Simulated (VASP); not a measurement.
# Si2W in VASP: notebook

Si2W is run at these levels: PBE; tasks: electric field gradients.

Program: VASP 6.6.1. These are calculated values, not measurements. Logs are shortened: lines on timing, memory, paths and dates and some standing lists are left out, and cuts for length are marked.

### Step 1. The cell of the first run

The structure is tetragonal, space group I4/mmm (No. 139). Conventional cell: a = 3.276 Å, b = 3.276 Å, c = 7.880 Å, α = 90.00°, β = 90.00°, γ = 90.00°. Within 3.5 Å of Si (site symmetry 4mm) lie 5 W at 2.62 to 2.66 Å and 9 Si at 2.63 to 3.28 Å. W (site symmetry 4/mmm) has 10 Si at 2.62 to 2.66 Å and 4 W at 3.28 Å within 3.5 Å.

### Step 2. Electric field gradients, PBE (equal xx and yy strain of +2 %)

Input file INCAR:

```
SYSTEM = Si2W
PREC = Accurate
ENCUT = 520
EDIFF = 1E-8
ISMEAR = -1
SIGMA = 0.05
LREAL = .FALSE.
LASPH = .TRUE.
NELM = 100
ALGO = Normal
ISIF = 2
LWAVE = .FALSE.
LCHARG = .FALSE.
GGA = PE
LEFG = .TRUE.
ISYM = 0
NBANDS = 18
```

Input file KPOINTS:

```
Automatic mesh
0
G
  11 11 14
  0 0 0
```

Input file POSCAR:

```
Si2W
1.0
   -1.6381200000      1.6381200000      3.9400000000
    1.6381200000     -1.6381200000      3.9400000000
    1.6381200000      1.6381200000     -3.9400000000
Si W
2 1
Direct
    0.3330000000      0.3330000000      0.0000000000
    0.6670000000      0.6670000000      0.0000000000
    0.0000000000      0.0000000000      0.0000000000
```

Potentials or basis: VASP PAW PBE potentials, release 64 (Si, W_sv).

Command:

```sh
cat potpaw_PBE.64/Si/POTCAR potpaw_PBE.64/W_sv/POTCAR > POTCAR
mpirun -np 1 vasp_std > vasp.out
```

OUTCAR:

```text
SYSTEM = Si2W
   PREC = Accurate
   ENCUT = 520
   EDIFF = 1E-8
   ISMEAR = -1
   LREAL = .FALSE.
   LASPH = .TRUE.
   NELM = 100
   ISIF = 2
   GGA = PE
   ISYM = 0

 ion  position               nearest neighbor table
   1  0.333  0.333  0.000-   3 2.62   2 2.63   2 2.66   2 2.66   2 2.66   2 2.66   3 2.66   3 2.66
                             3 2.66   3 2.66
   2  0.667  0.667  0.000-   3 2.62   1 2.63   1 2.66   1 2.66   1 2.66   1 2.66   3 2.66   3 2.66
                             3 2.66   3 2.66
   3  0.000  0.000  0.000-   1 2.62   2 2.62   2 2.66   1 2.66   2 2.66   2 2.66   2 2.66   1 2.66
                             1 2.66   1 2.66

IMPORTANT INFORMATION: All symmetrisations will be switched off!
NOSYMM: (Re-)initialisation of all symmetry stuff for point group C_1.

----------------------------------------------------------------------------------------

                                     Primitive cell

  volume of cell :      42.2910

  direct lattice vectors                    reciprocal lattice vectors
    -1.638120000  1.638120000  3.940000000     0.000000000  0.305227944  0.126903553
     1.638120000 -1.638120000  3.940000000     0.305227944  0.000000000  0.126903553
     1.638120000  1.638120000 -3.940000000     0.305227944  0.305227944  0.000000000

  length of vectors
     4.570609836  4.570609836  4.570609836     0.330558028  0.330558028  0.431657498

  position of ions in fractional coordinates (direct lattice)
     0.333000000  0.333000000  0.000000000
     0.667000000  0.667000000  0.000000000
     0.000000000  0.000000000  0.000000000

  ion indices of the primitive-cell ions
   primitive index   ion index
                 1           1
                 2           2
                 3           3

----------------------------------------------------------------------------------------

 KPOINTS: Automatic mesh

Automatic generation of k-mesh.
 Grid dimensions read from file:
 generate k-points for:   11   11   14

 Generating k-lattice:

  Cartesian coordinates                     Fractional coordinates (reciprocal lattice)
     0.000000000  0.027747995  0.011536687     0.090909091  0.000000000  0.000000000
     0.027747995  0.000000000  0.011536687     0.000000000  0.090909091  0.000000000
     0.021801996  0.021801996  0.000000000     0.000000000  0.000000000  0.071428571

  Length of vectors
     0.030050730  0.030050730  0.030832678

  Shift w.r.t. Gamma in fractional coordinates (k-lattice)
     0.000000000  0.000000000  0.000000000

 -----------------------------------------------------------------------------
|                                                                             |
|           W    W    AA    RRRRR   N    N  II  N    N   GGGG   !!!           |
|           W    W   A  A   R    R  NN   N  II  NN   N  G    G  !!!           |
|           W    W  A    A  R    R  N N  N  II  N N  N  G       !!!           |
|           W WW W  AAAAAA  RRRRR   N  N N  II  N  N N  G  GGG   !            |
|           WW  WW  A    A  R   R   N   NN  II  N   NN  G    G                |
|           W    W  A    A  R    R  N    N  II  N    N   GGGG   !!!           |
|                                                                             |
|     Your reciprocal lattice and k-lattice belong to different lattice       |
|     classes:                                                                |
|                                                                             |
|        The reciprocal lattice is body-centered tetragonal,                  |
|        whereas your k-lattice is base-centered monoclinic.                  |
|                                                                             |
|     Results are often still useful ...                                      |
|                                                                             |
 -----------------------------------------------------------------------------

 WARNING: IBZKPT: internal override: KBLOWUP is changed to .FALSE.
      ... skipping the blow-up phase ...

 Subroutine IBZKPT returns following result:
 ===========================================

 Found    848 irreducible k-points:

[... 37 lines left out ...]
   ISTART =      0    job   : 0-new  1-cont  2-samecut
   ICHARG =      2    charge: 1-file 2-atom 10-const
   ISPIN  =      1    spin polarized calculation?
   LNONCOLLINEAR =      F non collinear calculations
   LSORBIT =      F    spin-orbit coupling
   LASPH  =      T    aspherical Exc in radial PAW
   ENCUT  =  520.0 eV  38.22 Ry    6.18 a.u.   8.50  8.50  8.50*2*pi/ulx,y,z
   NELM   =    100;   NELMIN=  2; NELMDL= -5     # of ELM steps
   EDIFF  = 0.1E-07   stopping-criterion for ELM
   LREAL  =      F    real-space projection
   EDIFFG = 0.1E-06   stopping-criterion for IOM
   NSW    =      0    number of steps for IOM
   IBRION =     -1    ionic relax: 0-MD 1-quasi-New 2-CG
   NFREE  =      0    steps in history (QN), initial steepest desc. (CG)
   ISIF   =      2    stress and relaxation
   ISYM   =      0    0-nonsym 1-usesym 2-fastsym
   POTIM  = 0.5000    time-step for ionic-motion
   TEBEG  =    0.0;   TEEND  =   0.0 temperature during run
   PSTRESS=    0.0 pullay stress
   NELECT =      22.0000    total number of electrons
   NUPDOWN=      -1.0000    fix difference up-down
   EMIN   =  10.00;   EMAX   =-10.00  energy-range for DOS
   EFERMI =   0.00;   METHOD = LEGACY
   ISMEAR =    -1;   SIGMA  =   0.05  broadening in eV -4-tet -1-fermi 0-gaus
   EFERMI_NEDOS =   21; number of points for ismear=-14 and -15
   IALGO  =     38    algorithm
   IMIX   =      4    mixing-type and parameters
     AMIX     =   0.40;   BMIX     =  1.00
     AMIX_MAG =   1.60;   BMIX_MAG =  1.00
  volume/ion in A,a.u.               =      14.10        95.13
  Fermi-wavevector in a.u.,A,eV,Ry     =   1.316638  2.488086 23.586198  1.733537
  Thomas-Fermi vector in A             =   2.446736
   LORBIT       =      0    0 simple, 1 ext, 2 COOP (PROOUT), +10 PAW based schemes
   GGA     = PE    functional components
   LHFCALC =     F    Hartree Fock is set to
   AEXX    =    0.0000 exact exchange contribution
   IVDW    =     0    specifies the selected vdW correction
   LEPSILON=     F    determine dielectric tensor
   LRPA    =     F    only Hartree local field effects (RPA)
 non-spin polarized calculation
  energy-cutoff  :      520.00
  volume of cell :       42.29
 maximum number of plane-waves:      1155
 NGX is ok and might be reduce to    36

 number of electron      22.0000000 magnetization

 Free energy of the ion-electron system (eV)
  ---------------------------------------------------
  ext. energy  EPLUGINS =         0.00000000
  ---------------------------------------------------
  free energy    TOTEN  =       -24.78308481 eV

  energy without entropy =      -24.78089651  energy(sigma->0) =      -24.78199066

 E-fermi :  11.3196     XC(G=0): -12.3154

 val. band max:       11.2515203711   @ k =  -0.1818  -0.2727   0.2857
 cond. band min:      11.3302786600   @ k =   0.0909   0.0000  -0.0000
 fundamental gap:      0.0787582889
 Fermi energy:        11.3196209257

 k-point     1 :       0.0000    0.0000    0.0000
  band No.  band energies     occupation
      1     -62.6350      2.00000
      2     -26.8561      2.00000
      3     -26.8559      2.00000
      4     -26.8521      2.00000
      5      -2.3913      2.00000
      6       4.8333      2.00000
[... 481 lines left out ...]
      5       1.0305      2.00000
      6       2.7975      2.00000
[... 10 lines left out ...]
     17      18.2135      0.00000
     18      19.4103      0.00000

 [... further k-points ...]

------------------------ aborting loop because EDIFF is reached ----------------------------------------

  FORCE on cell =-STRESS in cart. coord.  units (eV):
  Direction    XX          YY          ZZ          XY          YZ          ZX
  --------------------------------------------------------------------------------------
  -------------------------------------------------------------------------------------
  Total       -1.9878527     -1.9878528     -0.9226705      0.0151581      0.0023251      0.0023252
  in kB      -75.3090457    -75.3090479    -34.9550220      0.5742586      0.0880866      0.0880879
  external PRESSURE =     -61.8577052 kB  Pullay stress =       0.0000000 kB

 VOLUME and BASIS-vectors are now :
 -----------------------------------------------------------------------------
  energy-cutoff  :      520.00
  volume of cell :       42.29
      direct lattice vectors                 reciprocal lattice vectors
    -1.638120000  1.638120000  3.940000000     0.000000000  0.305227944  0.126903553
     1.638120000 -1.638120000  3.940000000     0.305227944  0.000000000  0.126903553
     1.638120000  1.638120000 -3.940000000     0.305227944  0.305227944  0.000000000

 POSITION                                       TOTAL-FORCE (eV/Angst)
 -----------------------------------------------------------------------------------
      0.00000      0.00000      2.62404        -0.000674     -0.000674      0.293167
      0.00000      0.00000      5.25596         0.000674      0.000674     -0.293167
      0.00000      0.00000      0.00000        -0.000000      0.000000     -0.000000
 -----------------------------------------------------------------------------------
    total drift:                               -0.000000     -0.000000     -0.000000

  FREE ENERGIE OF THE ION-ELECTRON SYSTEM (eV)
  ---------------------------------------------------
  free  energy   TOTEN  =       -24.7830848139 eV

  energy  without entropy=      -24.7808965093  energy(sigma->0) =      -24.78199066

 Electric field gradients (V/A^2)
---------------------------------------------------------------------
 ion       V_xx      V_yy      V_zz      V_xy      V_xz      V_yz
---------------------------------------------------------------------
   1       5.878     5.878   -11.755     0.066    -0.001    -0.001
   2       5.878     5.878   -11.755     0.066    -0.001    -0.001
   3      80.646    80.646  -161.292    -0.065     0.055     0.055
---------------------------------------------------------------------

 Electric field gradients after diagonalization (V/A^2)
 (convention: |V_zz| > |V_xx| > |V_yy|)
----------------------------------------------------------------------
 ion       V_xx      V_yy      V_zz     asymmetry (V_yy - V_xx)/ V_zz
----------------------------------------------------------------------
   1       5.944     5.811   -11.755       0.011
   2       5.944     5.811   -11.755       0.011
   3      80.711    80.581  -161.292       0.001
----------------------------------------------------------------------

           NMR quadrupolar parameters

 Cq : quadrupolar parameter    Cq=e*Q*V_zz/h
 eta: asymmetry parameters     (V_yy - V_xx)/ V_zz
 Q  : nuclear electric quadrupole moment in mb (millibarn)
----------------------------------------------------------------------
 ion       Cq(MHz)       eta       Q (mb)
----------------------------------------------------------------------
   1      -0.028       0.011       1.000
   2      -0.028       0.011       1.000
   3      -0.390       0.001       1.000
----------------------------------------------------------------------
```

Run time: 5 min. Hardware: 1 thread of Intel Xeon 6975P-C (Granite Rapids), shared host; peak memory 0.68 GiB.

What came out:

```
Free energy                             : -24.7831 eV
Pressure                                : -6.2 GPa
Largest force                           : 0.293 eV/Å
Band gap on the k mesh                  : zero (bands 11 and 12 overlap by 1.07 eV)
Largest electric field gradient by atom : Si -11.8; W -161.3 V/Å²
```

Forces on the atoms (eV/Å):
```
Si  -0.001 -0.001  0.293
Si   0.001  0.001 -0.293
W    0.000  0.000  0.000
```

Electric field gradients, principal values (V/Å²):
```tsv
atom	least	middle	greatest (by size)
1 Si	5.811	5.944	-11.755
2 Si	5.811	5.944	-11.755
3 W	80.581	80.711	-161.292
```

Caveat: the cell differs from its parent crystal (equal xx and yy strain of +2 %); the cell stands under tension; without QUAD_EFG the Cq values of the log hold for a quadrupole moment of 1 mb, not for the nuclei; spin-orbit coupling is left out, which moves the levels of the heavy elements.

(Continued in part 2 of 2.)

The gap in the log of VASP goes by the Fermi energy; the results here count the filled bands.